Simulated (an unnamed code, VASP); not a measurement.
## Two plane-wave programs on Sn3C5

```xyz
16
Lattice="2.1318 -6.1595 0.0000 2.1318 6.1595 0.0000 0.0000 0.0000 13.1606" Properties=species:S:1:pos:R:3 pbc="T T T"
Sn    2.1318    1.9556    8.8004
Sn    2.1318   -1.9556    8.8004
Sn    2.1318   -1.9556    4.3603
Sn    2.1318    1.9556    4.3603
Sn    2.1318   -4.6128    6.5803
Sn    2.1318    4.6128    6.5803
C     1.4209    0.0000    0.0000
C     0.7110    1.2319    0.0000
C     1.4209    2.4638    0.0000
C     0.7110   -1.2319    0.0000
C     2.8428   -2.4638    0.0000
C     3.5527   -1.2319    0.0000
C     1.4209   -2.4638    0.0000
C     2.8428    2.4638    0.0000
C     3.5527    1.2319    0.0000
C     2.8428    0.0000    0.0000
```

Alike in both runs: functional PBE; k mesh 8 × 8 × 4; occupations gaussian, width 0.1 eV; no spin polarisation.

The unnamed code relaxed the structure, and its values are those at the end. VASP's run is a single point on that final structure, the one shown.

|  | VASP | unnamed code |
| --- | --- | --- |
| version | VASP 6.6.1 | unnamed code |
| potentials or method | VASP PAW PBE potentials, release 64 (Sn_d, C) | scalar-relativistic, plane waves, PAW |
| plane-wave cutoff (eV) | 520 | 420 |
| valence electrons in the cell | 124 | 124 |

```csv
,VASP,unnamed code,unnamed code less VASP
gap on the k mesh at the Fermi level (eV),none,none,-
pressure (GPa),0.1,0.0,-0.08
rms of the force components (eV/Å),0.005,0.000,-0.0044
```

A gap of «none» marks a metal or a gap that the smearing closes.

Cost of the runs:

|  | unnamed code | VASP |
| --- | --- | --- |
| wall time | 25 min | not given |
| run on | 1 thread | 1 core |
| processor | Arm Neoverse V2 | virtual AMD Turin |
| launch command | `dft run input.yaml --threads 1 --pin off --max-ram 2560MiB --backend cpu --events-out ev --progress --plain --runs-dir out` | `mpirun -np 1 vasp_std > vasp.out` |

Each time is that of a single run on a host shared with other jobs, which can slow it. The unnamed code's time covers its whole relaxation, of 14 steps. The unnamed code was a development build. These times show the scale of the cost.
